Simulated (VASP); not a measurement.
# LiH (Fm-3m) in VASP: single point with PBE

Aim: the single point of LiH with PBE.

Program: VASP 6.6.1. These are calculated values, not measurements. Logs are shortened: lines on timing, memory, paths and dates and some standing lists are left out, and cuts for length are marked.

## 1. The cell of the first run

It takes space group Fm-3m (No. 225, cubic). Conventional cell: a = 4.007 Å, b = 4.007 Å, c = 4.007 Å, α = 90.00°, β = 90.00°, γ = 90.00°. Li (site symmetry m-3m) has 6 H at 2.00 Å within 2.7 Å. H (site symmetry m-3m) has 6 Li at 2.00 Å within 2.7 Å.

## 2. Single point, PBE

Input file INCAR:

```
SYSTEM = LiH
  ALGO = Normal
  EDIFF = 1E-6
  ENCUT = 750
  GGA = PE
  GGA_COMPAT = .FALSE.
  ISIF = 2
  ISMEAR = 0
  LASPH = .TRUE.
  LCHARG = .FALSE.
  LREAL = .FALSE.
  LWAVE = .FALSE.
  NBANDS = 9
  NELM = 120
  PREC = Accurate
  SIGMA = 0.01
```

Input file KPOINTS:

```
k-points
0
G
  12 12 12
  0 0 0
```

Input file POSCAR:

```
LiH
1.0
    0.0000000000      2.0036014454      2.0036014454
    2.0036014454      0.0000000000      2.0036014454
    2.0036014454      2.0036014454      0.0000000000
Li H
1 1
Direct
    0.0000000000      0.0000000000      0.0000000000
    0.5000000000      0.5000000000      0.5000000000
```

Potentials or basis: VASP PAW PBE potentials, release 64 (Li_sv, H).

The run is started by

```
> cat potpaw_PBE.64/Li_sv/POTCAR potpaw_PBE.64/H/POTCAR > POTCAR
> mpirun -np 1 vasp_std > vasp.out
```

OUTCAR:

```text
SYSTEM = LiH
   EDIFF = 1E-6
   ENCUT = 750
   GGA = PE
   ISIF = 2
   ISMEAR = 0
   LASPH = .TRUE.
   LREAL = .FALSE.
   NELM = 120
   PREC = Accurate

 ion  position               nearest neighbor table
   1  0.000  0.000  0.000-
   2  0.500  0.500  0.500-

  LATTYP: Found a face centered cubic cell.
 ALAT       =     4.0072028908

  Lattice vectors:

 A1 = (   0.0000000000,   2.0036014454,   2.0036014454)
 A2 = (   2.0036014454,   0.0000000000,   2.0036014454)
 A3 = (   2.0036014454,   2.0036014454,   0.0000000000)

Analysis of symmetry for initial positions (statically):
=====================================================================
 Subroutine PRICEL returns:
 Original cell was already a primitive cell.

 Routine SETGRP: Setting up the symmetry group for a
 face centered cubic supercell.

 Subroutine GETGRP returns: Found 48 space group operations
 (whereof 48 operations were pure point group operations)
 out of a pool of 48 trial point group operations.

The static configuration has the point symmetry O_h .

Analysis of symmetry for dynamics (positions and initial velocities):
=====================================================================
 Subroutine PRICEL returns:
 Original cell was already a primitive cell.

 Routine SETGRP: Setting up the symmetry group for a
 face centered cubic supercell.

 Subroutine GETGRP returns: Found 48 space group operations
 (whereof 48 operations were pure point group operations)
 out of a pool of 48 trial point group operations.

The dynamic configuration has the point symmetry O_h .

 Subroutine INISYM returns: Found 48 space group operations
 (whereof 48 operations are pure point group operations),
 and found     1 'primitive' translations

----------------------------------------------------------------------------------------

                                     Primitive cell

  volume of cell :      16.0866

  direct lattice vectors                    reciprocal lattice vectors
     0.000000000  2.003601445  2.003601445    -0.249550629  0.249550629  0.249550629
     2.003601445  0.000000000  2.003601445     0.249550629 -0.249550629  0.249550629
     2.003601445  2.003601445  0.000000000     0.249550629  0.249550629 -0.249550629

  length of vectors
     2.833520338  2.833520338  2.833520338     0.432234368  0.432234368  0.432234368

  position of ions in fractional coordinates (direct lattice)
     0.000000000  0.000000000  0.000000000
     0.500000000  0.500000000  0.500000000

  ion indices of the primitive-cell ions
   primitive index   ion index
                 1           1
                 2           2

----------------------------------------------------------------------------------------

 KPOINTS: k-points

Automatic generation of k-mesh.
 Grid dimensions read from file:
 generate k-points for:   12   12   12

 Generating k-lattice:

  Cartesian coordinates                     Fractional coordinates (reciprocal lattice)
    -0.020795886  0.020795886  0.020795886     0.083333333  0.000000000  0.000000000
     0.020795886 -0.020795886  0.020795886     0.000000000  0.083333333  0.000000000
     0.020795886  0.020795886 -0.020795886     0.000000000  0.000000000  0.083333333

  Length of vectors
     0.036019531  0.036019531  0.036019531

  Shift w.r.t. Gamma in fractional coordinates (k-lattice)
     0.000000000  0.000000000  0.000000000

 Subroutine IBZKPT returns following result:
 ===========================================

 Found     72 irreducible k-points:

 Following reciprocal coordinates:
            Coordinates               Weight
  0.000000  0.000000  0.000000      1.000000
  0.083333  0.000000  0.000000      8.000000
  0.166667  0.000000  0.000000      8.000000
  0.250000  0.000000  0.000000      8.000000
  0.333333  0.000000  0.000000      8.000000
  0.416667  0.000000  0.000000      8.000000
[... 16 lines left out ...]
  0.500000  0.166667  0.000000     24.000000
 -0.416667  0.166667  0.000000     24.000000
 [... further k-points ...]
   k-points           NKPTS =     72   k-points in BZ     NKDIM =     72   number of bands    NBANDS=      9
   number of dos      NEDOS =    301   number of ions     NIONS =      2
   total plane-waves  NPLWV =  21952
   dimension x,y,z NGX =    28 NGY =   28 NGZ =   28
   dimension x,y,z NGXF=    56 NGYF=   56 NGZF=   56
   ions per type =               1   1
   NGX,Y,Z   is equivalent  to a cutoff of  16.43, 16.43, 16.43 a.u.
   NGXF,Y,Z  is equivalent  to a cutoff of  32.86, 32.86, 32.86 a.u.
 SYSTEM =  LiH
   PREC   = accura    normal or accurate (medium, high low for compatibility)
   ISTART =      0    job   : 0-new  1-cont  2-samecut
   ICHARG =      2    charge: 1-file 2-atom 10-const
   ISPIN  =      1    spin polarized calculation?
   LNONCOLLINEAR =      F non collinear calculations
   LSORBIT =      F    spin-orbit coupling
   LASPH  =      T    aspherical Exc in radial PAW
   ENCUT  =  750.0 eV  55.12 Ry    7.42 a.u.   6.33  6.33  6.33*2*pi/ulx,y,z
   NELM   =    120;   NELMIN=  2; NELMDL= -5     # of ELM steps
   EDIFF  = 0.1E-05   stopping-criterion for ELM
   LREAL  =      F    real-space projection
   EDIFFG = 0.1E-04   stopping-criterion for IOM
   NSW    =      0    number of steps for IOM
   IBRION =     -1    ionic relax: 0-MD 1-quasi-New 2-CG
   NFREE  =      0    steps in history (QN), initial steepest desc. (CG)
   ISIF   =      2    stress and relaxation
   ISYM   =      2    0-nonsym 1-usesym 2-fastsym
   POTIM  = 0.5000    time-step for ionic-motion
   TEBEG  =    0.0;   TEEND  =   0.0 temperature during run
   PSTRESS=    0.0 pullay stress
   NELECT =       4.0000    total number of electrons
   NUPDOWN=      -1.0000    fix difference up-down
   EMIN   =  10.00;   EMAX   =-10.00  energy-range for DOS
   EFERMI =   0.00;   METHOD = LEGACY
   ISMEAR =     0;   SIGMA  =   0.01  broadening in eV -4-tet -1-fermi 0-gaus
   EFERMI_NEDOS =   21; number of points for ismear=-14 and -15
   IALGO  =     38    algorithm
   IMIX   =      4    mixing-type and parameters
     AMIX     =   0.40;   BMIX     =  1.00
     AMIX_MAG =   1.60;   BMIX_MAG =  1.00
  volume/ion in A,a.u.               =       8.04        54.28
  Fermi-wavevector in a.u.,A,eV,Ry     =   1.029454  1.945385 14.419114  1.059775
  Thomas-Fermi vector in A             =   2.163502
   LORBIT       =      0    0 simple, 1 ext, 2 COOP (PROOUT), +10 PAW based schemes
   GGA     = PE    functional components
   LHFCALC =     F    Hartree Fock is set to
   AEXX    =    0.0000 exact exchange contribution
   IVDW    =     0    specifies the selected vdW correction
   LEPSILON=     F    determine dielectric tensor
   LRPA    =     F    only Hartree local field effects (RPA)
 non-spin polarized calculation
 Gauss-broadening in eV      SIGMA  =   0.01
  energy-cutoff  :      750.00
  volume of cell :       16.09
 maximum number of plane-waves:       760
 NGX is ok and might be reduce to    28

 number of electron       4.0000001 magnetization

 Free energy of the ion-electron system (eV)
  ---------------------------------------------------
  ext. energy  EPLUGINS =         0.00000000
  ---------------------------------------------------
  free energy    TOTEN  =        -6.12688924 eV

  energy without entropy =       -6.12688924  energy(sigma->0) =       -6.12688924

 E-fermi :   0.1377     XC(G=0):  -8.5161

 val. band max:        0.0920755578   @ k =   0.5000   0.5000   0.0000
 cond. band min:       3.0727697914   @ k =   0.5000   0.5000   0.0000
 fundamental gap:      2.9806942336
 Fermi energy:         0.1377326516

 k-point     1 :       0.0000    0.0000    0.0000
  band No.  band energies     occupation
      1     -44.1872      2.00000
      2      -5.3518      2.00000
      3      16.1848      0.00000
      4      17.9951      0.00000
      5      17.9951      0.00000
      6      17.9951      0.00000
      7      22.7123      0.00000
      8      22.7123      0.00000
      9      22.7123      0.00000

 k-point     2 :       0.0833    0.0000    0.0000
  band No.  band energies     occupation
      1     -44.1840      2.00000
      2      -5.2283      2.00000
      3      15.1535      0.00000
      4      17.2245      0.00000
      5      17.7090      0.00000
      6      17.7090      0.00000
      7      22.1269      0.00000
      8      23.3226      0.00000
      9      23.3226      0.00000

 k-point     3 :       0.1667    0.0000    0.0000
  band No.  band energies     occupation
      1     -44.1755      2.00000
      2      -4.8649      2.00000
      3      12.5887      0.00000
      4      16.1302      0.00000
      5      17.1730      0.00000
      6      17.1730      0.00000
      7      22.6009      0.00000
      8      23.9596      0.00000
      9      23.9596      0.00000

 k-point     4 :       0.2500    0.0000    0.0000
  band No.  band energies     occupation
      1     -44.1639      2.00000
      2      -4.2850      2.00000
      3       9.8174      0.00000
      4      15.1667      0.00000
      5      16.7465      0.00000
      6      16.7465      0.00000
      7      22.2649      0.00000
      8      22.2649      0.00000
      9      23.6998      0.00000
[... 205 lines left out ...]
 k-point    22 :       0.4167    0.1667    0.0000
  band No.  band energies     occupation
      1     -44.1431      2.00000
      2      -2.7788      2.00000
      3       6.7997      0.00000
      4      11.2845      0.00000
      5      13.5763      0.00000
      6      16.6877      0.00000
      7      22.1868      0.00000
      8      24.5737      0.00000
      9      24.7465      0.00000

 k-point    23 :       0.5000    0.1667    0.0000
  band No.  band energies     occupation
      1     -44.1372      2.00000
      2      -2.1303      2.00000
      3       5.3877      0.00000
      4      10.6264      0.00000
      5      13.8902      0.00000
      6      16.1729      0.00000
      7      23.3578      0.00000
      8      23.4973      0.00000
      9      26.1372      0.00000

 k-point    24 :      -0.4167    0.1667    0.0000
  band No.  band energies     occupation
      1     -44.1364      2.00000
      2      -2.0321      2.00000
      3       5.2012      0.00000
      4      10.2810      0.00000
      5      14.5637      0.00000
      6      15.8693      0.00000
      7      22.4848      0.00000
      8      24.2885      0.00000
      9      27.6764      0.00000

 [... further k-points ...]
[... 5 lines left out ...]
  --------------------------------------------------------------------------------------
  -------------------------------------------------------------------------------------
  Total       -0.0204538     -0.0204538     -0.0204538     -0.0000000     -0.0000000      0.0000000
  in kB       -2.0371393     -2.0371393     -2.0371393     -0.0000000     -0.0000000      0.0000000
  external PRESSURE =      -2.0371393 kB  Pullay stress =       0.0000000 kB

 VOLUME and BASIS-vectors are now :
 -----------------------------------------------------------------------------
  energy-cutoff  :      750.00
  volume of cell :       16.09
      direct lattice vectors                 reciprocal lattice vectors
     0.000000000  2.003601445  2.003601445    -0.249550629  0.249550629  0.249550629
     2.003601445  0.000000000  2.003601445     0.249550629 -0.249550629  0.249550629
     2.003601445  2.003601445  0.000000000     0.249550629  0.249550629 -0.249550629

 POSITION                                       TOTAL-FORCE (eV/Angst)
 -----------------------------------------------------------------------------------
      0.00000      0.00000      0.00000        -0.000000      0.000000     -0.000000
      2.00360      2.00360      2.00360         0.000000     -0.000000      0.000000
 -----------------------------------------------------------------------------------
    total drift:                                0.000000      0.000000      0.000000

  FREE ENERGIE OF THE ION-ELECTRON SYSTEM (eV)
  ---------------------------------------------------
  free  energy   TOTEN  =        -6.1268892444 eV

  energy  without entropy=       -6.1268892444  energy(sigma->0) =       -6.12688924
```

It took 13 s on 1 thread of Intel Xeon 8481C, shared host; peak memory 0.16 GiB.

Results:

```
Free energy            : -6.1269 eV
Pressure               : -0.2 GPa
Band gap on the k mesh : 2.98 eV
```

Levels at points of the mesh, in eV from the valence-band top:
```
           k point  band 1  band 2  band 3  band 4  band 5  band 6  band 7
(0.00, 0.00, 0.00)  -44.28   -5.44   16.09   17.90   17.90   17.90   22.62
(0.50, 0.00, 0.00)  -44.23   -2.63    4.91   13.67   16.51   16.51   19.09
(0.50, 0.50, 0.00)  -44.22    0.00    2.98   10.82   10.82   13.99   17.26
```

A k mesh can miss the band edges.
